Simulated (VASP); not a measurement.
# Mg2NCl (R-3m) in VASP: single point with PBE

Aim: the single point of Mg2NCl with PBE.

All numbers are computed with VASP 6.6.1; they aren't measurements. Logs are shortened: lines on timing, memory, paths and dates and some standing lists are left out, and cuts for length are marked.

**1. The cell of the first run**

Symmetry: R-3m, No. 166, trigonal system. Conventional cell: a = 3.293 Å, b = 3.293 Å, c = 17.814 Å, α = 90.00°, β = 90.00°, γ = 120.00°. Within 2.8 Å of Mg (site symmetry 3m) lie 3 N at 2.15 Å and 3 Cl at 2.74 Å and 3 Mg at 2.76 Å. Within 2.8 Å of N (site symmetry -3m) lie 6 Mg at 2.15 Å. Within 3.6 Å of Cl (site symmetry -3m) lie 6 Mg at 2.74 Å and 6 Cl at 3.29 Å and 6 N at 3.53 Å.

**2. Single point, PBE**

File INCAR:

```
ALGO = Normal
EDIFF = 1E-6
ENCUT = 600
GGA = PE
GGA_COMPAT = False
ISIF = 2
ISMEAR = 0
LASPH = True
LCHARG = True
LELF = True
LREAL = False
LVHAR = True
LWAVE = False
NBANDS = 16
NELM = 120
PREC = Accurate
SIGMA = 0.01
```

File KPOINTS:

```
k-points
0
Gamma
  6 6 6
```

File POSCAR:

```
Mg2NCl
1.0
    1.6466125281      0.9506721863      5.9379615086
   -1.6466125281      0.9506721863      5.9379615086
    0.0000000000     -1.9013443726      5.9379615086
Mg N Cl
2 1 1
Direct
    0.2229104120      0.2229104120      0.2229104120
    0.7770895880      0.7770895880      0.7770895880
    0.5000000000      0.5000000000      0.5000000000
    0.0000000000      0.0000000000      0.0000000000
```

Potentials or basis: VASP PAW PBE potentials, release 64 (Mg, N, Cl).

On the command line:

```sh
$ cat potpaw_PBE.64/Mg/POTCAR potpaw_PBE.64/N/POTCAR potpaw_PBE.64/Cl/POTCAR > POTCAR
$ mpirun -np 1 vasp_std > vasp.out
```

OUTCAR:

```text
EDIFF = 1E-6
   ENCUT = 600
   GGA = PE
   ISIF = 2
   ISMEAR = 0
   LASPH = True
   LREAL = False
   NELM = 120
   PREC = Accurate

 ion  position               nearest neighbor table
   1  0.223  0.223  0.223-   3 2.15   3 2.15   3 2.15   4 2.74   4 2.74   4 2.74   2 2.76   2 2.76
                             2 2.76
   2  0.777  0.777  0.777-   3 2.15   3 2.15   3 2.15   4 2.74   4 2.74   4 2.74   1 2.76   1 2.76
                             1 2.76
   3  0.500  0.500  0.500-   1 2.15   2 2.15   1 2.15   1 2.15   2 2.15   2 2.15
   4  0.000  0.000  0.000-   2 2.74   1 2.74   2 2.74   2 2.74   1 2.74   1 2.74

  LATTYP: Found a trigonal (rhomboedric) cell.
 ALAT       =     6.2349416438
 COS(alpha) =     0.8605084050

  Lattice vectors:

 A1 = (   1.6466125281,   0.9506721863,   5.9379615086)
 A2 = (  -1.6466125281,   0.9506721863,   5.9379615086)
 A3 = (   0.0000000000,  -1.9013443726,   5.9379615086)

Analysis of symmetry for initial positions (statically):
=====================================================================
 Subroutine PRICEL returns:
 Original cell was already a primitive cell.

 Routine SETGRP: Setting up the symmetry group for a
 trigonal (rhombohedral) supercell.

 Subroutine GETGRP returns: Found 12 space group operations
 (whereof 12 operations were pure point group operations)
 out of a pool of 12 trial point group operations.

The static configuration has the point symmetry D_3d.

Analysis of symmetry for dynamics (positions and initial velocities):
=====================================================================
 Subroutine PRICEL returns:
 Original cell was already a primitive cell.

 Routine SETGRP: Setting up the symmetry group for a
 trigonal (rhombohedral) supercell.

 Subroutine GETGRP returns: Found 12 space group operations
 (whereof 12 operations were pure point group operations)
 out of a pool of 12 trial point group operations.

The dynamic configuration has the point symmetry D_3d.

 Subroutine INISYM returns: Found 12 space group operations
 (whereof 12 operations are pure point group operations),
 and found     1 'primitive' translations

----------------------------------------------------------------------------------------

                                     Primitive cell

  volume of cell :      55.7713

  direct lattice vectors                    reciprocal lattice vectors
[... 85 lines left out ...]
   ISPIN  =      1    spin polarized calculation?
   LNONCOLLINEAR =      F non collinear calculations
   LSORBIT =      F    spin-orbit coupling
   LASPH  =      T    aspherical Exc in radial PAW
   ENCUT  =  600.0 eV  44.10 Ry    6.64 a.u.  12.45 12.45 12.45*2*pi/ulx,y,z
   NELM   =    120;   NELMIN=  2; NELMDL= -5     # of ELM steps
   EDIFF  = 0.1E-05   stopping-criterion for ELM
   LREAL  =      F    real-space projection
[... 7 lines left out ...]
   TEBEG  =    0.0;   TEEND  =   0.0 temperature during run
   PSTRESS=    0.0 pullay stress
   NELECT =      16.0000    total number of electrons
   NUPDOWN=      -1.0000    fix difference up-down
   EMIN   =  10.00;   EMAX   =-10.00  energy-range for DOS
   EFERMI =   0.00;   METHOD = LEGACY
   ISMEAR =     0;   SIGMA  =   0.01  broadening in eV -4-tet -1-fermi 0-gaus
   EFERMI_NEDOS =   21; number of points for ismear=-14 and -15
   IALGO  =     38    algorithm
   IMIX   =      4    mixing-type and parameters
     AMIX     =   0.40;   BMIX     =  1.00
     AMIX_MAG =   1.60;   BMIX_MAG =  1.00
  volume/ion in A,a.u.               =      13.94        94.09
  Fermi-wavevector in a.u.,A,eV,Ry     =   1.079720  2.040375 15.861613  1.165796
  Thomas-Fermi vector in A             =   2.215693
   LORBIT       =      0    0 simple, 1 ext, 2 COOP (PROOUT), +10 PAW based schemes
   GGA     = PE    functional components
   LHFCALC =     F    Hartree Fock is set to
   AEXX    =    0.0000 exact exchange contribution
   IVDW    =     0    specifies the selected vdW correction
   LEPSILON=     F    determine dielectric tensor
   LRPA    =     F    only Hartree local field effects (RPA)
 non-spin polarized calculation
 Gauss-broadening in eV      SIGMA  =   0.01
  energy-cutoff  :      600.00
  volume of cell :       55.77
 maximum number of plane-waves:      1901
 NGX is ok and might be reduce to    50

 number of electron      16.0000000 magnetization

 Free energy of the ion-electron system (eV)
  ---------------------------------------------------
  ext. energy  EPLUGINS =         0.00000000
  ---------------------------------------------------
  free energy    TOTEN  =       -17.79643549 eV

  energy without entropy =      -17.79643549  energy(sigma->0) =      -17.79643549

 E-fermi :   4.3443     XC(G=0): -10.0428

 val. band max:        4.2722437137   @ k =   0.0000   0.0000   0.0000
 cond. band min:       6.6669423221   @ k =   0.0000   0.0000   0.0000
 fundamental gap:      2.3946986084
 Fermi energy:         4.3443364274

 k-point     1 :       0.0000    0.0000    0.0000
  band No.  band energies     occupation
      1     -12.4056      2.00000
      2      -8.5419      2.00000
      3      -2.1559      2.00000
      4       1.8520      2.00000
      5       1.8520      2.00000
      6       3.2595      2.00000
[... 433 lines left out ...]
      3      -1.6684      2.00000
      4      -0.8380      2.00000
      5       0.2797      2.00000
      6       1.4774      2.00000
[... 8 lines left out ...]
     15      15.0905      0.00000
     16      17.1401      0.00000

 [... further k-points ...]

------------------------ aborting loop because EDIFF is reached ----------------------------------------

  FORCE on cell =-STRESS in cart. coord.  units (eV):
  Direction    XX          YY          ZZ          XY          YZ          ZX
  --------------------------------------------------------------------------------------
  -------------------------------------------------------------------------------------
  Total        0.7263745      0.7263745      0.6919020      0.0000000      0.0000000      0.0000000
  in kB       20.8670158     20.8670158     19.8767033      0.0000000      0.0000000      0.0000000
  external PRESSURE =      20.5369116 kB  Pullay stress =       0.0000000 kB

 VOLUME and BASIS-vectors are now :
 -----------------------------------------------------------------------------
  energy-cutoff  :      600.00
  volume of cell :       55.77
      direct lattice vectors                 reciprocal lattice vectors
     1.646612528  0.950672186  5.937961509     0.303653708  0.175314550  0.056135988
    -1.646612528  0.950672186  5.937961509    -0.303653708  0.175314550  0.056135988
     0.000000000 -1.901344373  5.937961509     0.000000000 -0.350629100  0.056135988

 POSITION                                       TOTAL-FORCE (eV/Angst)
 -----------------------------------------------------------------------------------
      0.00000      0.00000      3.97090        -0.000000      0.000000      0.037031
      0.00000      0.00000     13.84298        -0.000000     -0.000000     -0.037031
      0.00000      0.00000      8.90694         0.000000      0.000000     -0.000000
      0.00000      0.00000      0.00000        -0.000000      0.000000     -0.000000
 -----------------------------------------------------------------------------------
    total drift:                                0.000000      0.000000     -0.000000

  FREE ENERGIE OF THE ION-ELECTRON SYSTEM (eV)
  ---------------------------------------------------
  free  energy   TOTEN  =       -17.7964354911 eV

  energy  without entropy=      -17.7964354911  energy(sigma->0) =      -17.79643549
```

stdout:

```text
POSCAR found type information on POSCAR MgN Cl
 POSCAR found :  3 types and       4 ions
 scaLAPACK will be used
 LDA part: xc-table for (Slater+PW92), standard interpolation
 POSCAR, INCAR and KPOINTS ok, starting setup
 FFT: planning ... GRIDC
 FFT: planning ... GRID_SOFT
 FFT: planning ... GRID
 WAVECAR not read
 entering main loop
```

It took 3 min on 1 thread of Intel Xeon 8259CL, shared host; peak memory 0.35 GiB.

Results:

```yaml
Free_energy: -17.7964 eV
Pressure: 2.1 GPa
Largest_force: 0.037 eV/Å
Band_gap_on_the_k_mesh: 2.39 eV
```

Forces in eV/Å, atoms in the order of the input:
```
Mg   0.000  0.000  0.037
Mg   0.000  0.000 -0.037
N    0.000  0.000  0.000
Cl   0.000  0.000  0.000
```
